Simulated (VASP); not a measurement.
# FrI (Fm-3m) in VASP: a series of runs, part 2 of 2

VASP 6.6.1. Earlier steps stand in the parts before.

## (4) Single point, r2SCAN (62.59 Å³/atom)

This run uses another cell than the first one, of 62.59 Å³/atom.

File POSCAR:

```
FrI
1.0
    0.0000000000      3.9705086846      3.9705086846
    3.9705086846      0.0000000000      3.9705086846
    3.9705086846      3.9705086846      0.0000000000
Fr I
1 1
Direct
    0.5000000000      0.5000000000      0.5000000000
    0.0000000000      0.0000000000      0.0000000000
```

File INCAR.step1:

```
SYSTEM = FrI
PREC     = Accurate       ! precision mode
ENCUT    = 550            ! plane-wave cutoff, eV
ISMEAR   = 0              ! smearing method
SIGMA    = 0.05           ! smearing width, eV
LREAL    = .False.        ! projectors in reciprocal space
LASPH    = .True.         ! aspherical terms in the spheres
NELM     = 120            ! most SCF steps
NBANDS   = 15             ! bands
GGA      = PE             ! functional
ALGO     = Normal         ! electronic algorithm
EDIFF    = 1E-5           ! SCF threshold, eV
LWAVE    = .True.         ! write WAVECAR
LCHARG   = .False.        ! write CHGCAR
GGA_COMPAT= .False.
```

File INCAR.step2:

```
SYSTEM = FrI
PREC     = Accurate       ! precision mode
ENCUT    = 550            ! plane-wave cutoff, eV
EDIFF    = 1E-6           ! SCF threshold, eV
ISMEAR   = 0              ! smearing method
SIGMA    = 0.05           ! smearing width, eV
LREAL    = .False.        ! projectors in reciprocal space
LASPH    = .True.         ! aspherical terms in the spheres
NELM     = 120            ! most SCF steps
ALGO     = Normal         ! electronic algorithm
ISIF     = 2              ! what is computed and relaxed
LWAVE    = .False.        ! write WAVECAR
LCHARG   = .True.         ! write CHGCAR
METAGGA  = R2SCAN         ! meta-GGA
LMIXTAU  = .True.       
LELF     = .True.         ! ELF
LVHAR    = .True.       
NBANDS   = 15             ! bands
ISTART   = 1            
GGA_COMPAT= .False.
```

File KPOINTS:

```
Automatic mesh
0
Gamma
  6 6 6
  0 0 0
```

Potentials or basis: VASP PAW PBE potentials, release 64 (Fr_sv, I).

The run is started by

```bash
> cat potpaw_PBE.64/Fr_sv/POTCAR potpaw_PBE.64/I/POTCAR > POTCAR
> cp INCAR.step1 INCAR
> mpirun -np 1 vasp_std > vasp.out
> cp INCAR.step2 INCAR
> mpirun -np 1 vasp_std > vasp.out
```

OUTCAR:

```text
SYSTEM = FrI
   PREC = Accurate
   ENCUT = 550
   EDIFF = 1E-6
   ISMEAR = 0
   LREAL = .False.
   LASPH = .True.
   NELM = 120
   ISIF = 2
   METAGGA = R2SCAN
   ISTART = 1

 ion  position               nearest neighbor table
   1  0.500  0.500  0.500-
   2  0.000  0.000  0.000-

  LATTYP: Found a face centered cubic cell.
 ALAT       =     7.9410173692

  Lattice vectors:

 A1 = (   0.0000000000,   3.9705086846,   3.9705086846)
 A2 = (   3.9705086846,   0.0000000000,   3.9705086846)
 A3 = (   3.9705086846,   3.9705086846,   0.0000000000)

Analysis of symmetry for initial positions (statically):
=====================================================================
 Subroutine PRICEL returns:
 Original cell was already a primitive cell.

 Routine SETGRP: Setting up the symmetry group for a
 face centered cubic supercell.

 Subroutine GETGRP returns: Found 48 space group operations
 (whereof 48 operations were pure point group operations)
 out of a pool of 48 trial point group operations.

The static configuration has the point symmetry O_h .

Analysis of symmetry for dynamics (positions and initial velocities):
=====================================================================
 Subroutine PRICEL returns:
 Original cell was already a primitive cell.

 Routine SETGRP: Setting up the symmetry group for a
 face centered cubic supercell.

 Subroutine GETGRP returns: Found 48 space group operations
 (whereof 48 operations were pure point group operations)
 out of a pool of 48 trial point group operations.

The dynamic configuration has the point symmetry O_h .

 Subroutine INISYM returns: Found 48 space group operations
 (whereof 48 operations are pure point group operations),
 and found     1 'primitive' translations

----------------------------------------------------------------------------------------

                                     Primitive cell
[... 110 lines left out ...]
   IVDW    =     0    specifies the selected vdW correction
   LEPSILON=     F    determine dielectric tensor
   LRPA    =     F    only Hartree local field effects (RPA)
 non-spin polarized calculation
 Gauss-broadening in eV      SIGMA  =   0.05
  energy-cutoff  :      550.00
  volume of cell :      125.19
 maximum number of plane-waves:      3695
 NGX is ok and might be reduce to    48
   NGX = 21   NGY = 21   NGZ = 21

 number of electron      16.0000000 magnetization

 Free energy of the ion-electron system (eV)
  ---------------------------------------------------
  ext. energy  EPLUGINS =         0.00000000
  ---------------------------------------------------
  free energy    TOTEN  =       -90.36687762 eV

  energy without entropy =      -90.36687762  energy(sigma->0) =      -90.36687762

 E-fermi :  -0.7691     XC(G=0):  -7.0926

 val. band max:       -0.9800163603   @ k =   0.0000   0.0000   0.0000
 cond. band min:       3.1162908174   @ k =   0.0000   0.0000   0.0000
 fundamental gap:      4.0963071777
 Fermi energy:        -0.7691083474

 k-point     1 :       0.0000    0.0000    0.0000
  band No.  band energies     occupation
      1     -23.3862      2.00000
      2     -11.4491      2.00000
      3      -6.7799      2.00000
      4      -6.7799      2.00000
      5      -6.7799      2.00000
      6      -0.9800      2.00000
      7      -0.9800      2.00000
      8      -0.9800      2.00000
      9       3.1163      0.00000
     10       5.2701      0.00000
     11       5.2701      0.00000
     12       5.2701      0.00000
     13       6.0829      0.00000
     14       6.0829      0.00000
[... 257 lines left out ...]
      2     -11.4295      2.00000
      3      -6.9744      2.00000
      4      -6.9061      2.00000
      5      -6.7923      2.00000
      6      -1.3031      2.00000
      7      -1.1155      2.00000
      8      -1.0634      2.00000
      9       4.4937      0.00000
     10       5.8553      0.00000
     11       5.9482      0.00000
     12       6.8507      0.00000
     13       7.7899      0.00000
     14       8.5095      0.00000
     15       8.8718      0.00000

------------------------ aborting loop because EDIFF is reached ----------------------------------------

  FORCE on cell =-STRESS in cart. coord.  units (eV):
  Direction    XX          YY          ZZ          XY          YZ          ZX
  --------------------------------------------------------------------------------------
  -------------------------------------------------------------------------------------
  Total       -0.0084097     -0.0084097     -0.0084097      0.0000000      0.0000000     -0.0000000
  in kB       -0.1076274     -0.1076274     -0.1076274      0.0000000      0.0000000     -0.0000000
  external PRESSURE =      -0.1076274 kB  Pullay stress =       0.0000000 kB

 VOLUME and BASIS-vectors are now :
 -----------------------------------------------------------------------------
  energy-cutoff  :      550.00
  volume of cell :      125.19
      direct lattice vectors                 reciprocal lattice vectors
     0.000000000  3.970508685  3.970508685    -0.125928449  0.125928449  0.125928449
     3.970508685  0.000000000  3.970508685     0.125928449 -0.125928449  0.125928449
     3.970508685  3.970508685  0.000000000     0.125928449  0.125928449 -0.125928449

 POSITION                                       TOTAL-FORCE (eV/Angst)
 -----------------------------------------------------------------------------------
      3.97051      3.97051      3.97051         0.000000     -0.000000      0.000000
      0.00000      0.00000      0.00000        -0.000000      0.000000     -0.000000
 -----------------------------------------------------------------------------------
    total drift:                               -0.000000     -0.000000     -0.000000

  FREE ENERGIE OF THE ION-ELECTRON SYSTEM (eV)
  ---------------------------------------------------
  free  energy   TOTEN  =       -90.3668776227 eV

  energy  without entropy=      -90.3668776227  energy(sigma->0) =      -90.36687762
```

OSZICAR.step1:

```text
N       E                     dE             d eps       ncg     rms          rms(c)
DAV:   1     0.858656775956E+02    0.85866E+02   -0.54873E+03   480   0.844E+02
DAV:   2     0.319011053086E+01   -0.82676E+02   -0.73304E+02   760   0.151E+02
DAV:   3    -0.519806229351E+01   -0.83882E+01   -0.83300E+01   634   0.487E+01
DAV:   4    -0.543765559794E+01   -0.23959E+00   -0.23954E+00   757   0.821E+00
DAV:   5    -0.544133754249E+01   -0.36819E-02   -0.36819E-02   766   0.883E-01    0.224E+00
DAV:   6    -0.526710687287E+01    0.17423E+00   -0.18801E-01   592   0.177E+00    0.139E+00
DAV:   7    -0.524543417433E+01    0.21673E-01   -0.16176E-01   599   0.160E+00    0.839E-01
DAV:   8    -0.525628791538E+01   -0.10854E-01   -0.12072E-02   494   0.552E-01    0.383E-01
DAV:   9    -0.525970914364E+01   -0.34212E-02   -0.34335E-03   508   0.330E-01    0.139E-01
DAV:  10    -0.525971177022E+01   -0.26266E-05   -0.20639E-04   918   0.549E-02    0.799E-02
DAV:  11    -0.525997663414E+01   -0.26486E-03   -0.27215E-04   501   0.947E-02    0.215E-02
DAV:  12    -0.525998260281E+01   -0.59687E-05   -0.59570E-06   489   0.157E-02
   1 F= -.52599826E+01 E0= -.52599826E+01  d E =-.553161E-20
```

Run time: 2.8 min. Hardware: 1 thread of Intel Xeon 8259CL, shared host; peak memory 0.39 GiB.

Results:

```
Free energy            : -90.3669 eV
Pressure               : 0.0 GPa
Band gap on the k mesh : 4.10 eV
```

Caveat: the PAW data sets were made with another functional, which shifts forces and pressure a little; spin-orbit coupling is left out, which moves the levels of the heavy elements.

## (5) Single point, r2SCAN

This run uses another cell than the first one, of 64.00 Å³/atom.

File POSCAR:

```
FrI
1.0
    0.0000000000      4.0000688229      4.0000688229
    4.0000688229      0.0000000000      4.0000688229
    4.0000688229      4.0000688229      0.0000000000
Fr I
1 1
Direct
    0.5000000000      0.5000000000      0.5000000000
    0.0000000000      0.0000000000      0.0000000000
```

File INCAR.step1:

```
PREC = Accurate ; ENCUT = 550
ISMEAR = 0 ; SIGMA = 0.05
LREAL = F ; LASPH = T
NELM = 120 ; NBANDS = 15
GGA = PE ; ALGO = Normal
EDIFF = 1E-5 ; LWAVE = T
LCHARG = F ; GGA_COMPAT = F
```

File INCAR.step2:

```
PREC = Accurate ; ENCUT = 550
EDIFF = 1E-6 ; ISMEAR = 0
SIGMA = 0.05 ; LREAL = F
LASPH = T ; NELM = 120
ALGO = Normal ; ISIF = 2
LWAVE = F ; LCHARG = T
METAGGA = R2SCAN ; LMIXTAU = T
LELF = T ; LVHAR = T
NBANDS = 15 ; ISTART = 1
GGA_COMPAT = F
```

File KPOINTS:

```
regular mesh
0
Gamma
  6 6 6
```

The run is started by

```bash
> cat potpaw_PBE.64/Fr_sv/POTCAR potpaw_PBE.64/I/POTCAR > POTCAR
> cp INCAR.step1 INCAR
> mpirun -np 1 vasp_std > vasp.out
> cp INCAR.step2 INCAR
> mpirun -np 1 vasp_std > vasp.out
```

Wall time 2.4 min (1 thread of Intel Xeon 8259CL, shared host); peak memory 0.39 GiB.

The run converged. Its results:

```
Free energy            : -90.3651 eV
Pressure               : -0.2 GPa
Band gap on the k mesh : 4.06 eV
```

Levels at points of the mesh, in eV from the valence-band top:
```csv
k point,band 5,band 6,band 7,band 8,band 9,band 10,band 11,band 12
"(0.00, 0.00, 0.00)",-5.84,0.00,0.00,0.00,4.06,6.25,6.25,6.25
"(0.50, 0.00, 0.00)",-5.83,-0.72,-0.30,-0.30,6.30,6.65,8.14,8.14
"(0.50, 0.50, 0.00)",-5.92,-0.16,-0.04,-0.04,4.92,6.16,7.94,8.05
```

Caveat: the PAW data sets were made with another functional, which shifts forces and pressure a little; spin-orbit coupling is left out, which moves the levels of the heavy elements.

## (6) Summary

```tsv
cell	gap on the mesh (eV)	pressure (GPa)
a = 5.539 Å, angles 60.0°, 2 atoms	4.17	0.4
a = 5.577 Å, angles 60.0°, 2 atoms	4.13	0.2
a = 5.615 Å, angles 60.0°, 2 atoms	4.10	0.0
a = 5.657 Å, angles 60.0°, 2 atoms	4.06	-0.2
```

Alike in all rows: task single point; level r2SCAN; potentials or basis VASP PAW PBE potentials, release 64 (Fr_sv, I); no spin polarisation; k mesh 6 × 6 × 6; cutoff (eV) 550; smearing gaussian 0.05 eV.

Caveats: the PAW data sets were made with another functional, which shifts forces and pressure a little; spin-orbit coupling is left out, which moves the levels of the heavy elements.

Absolute energies hang on the potentials; compare differences alone.
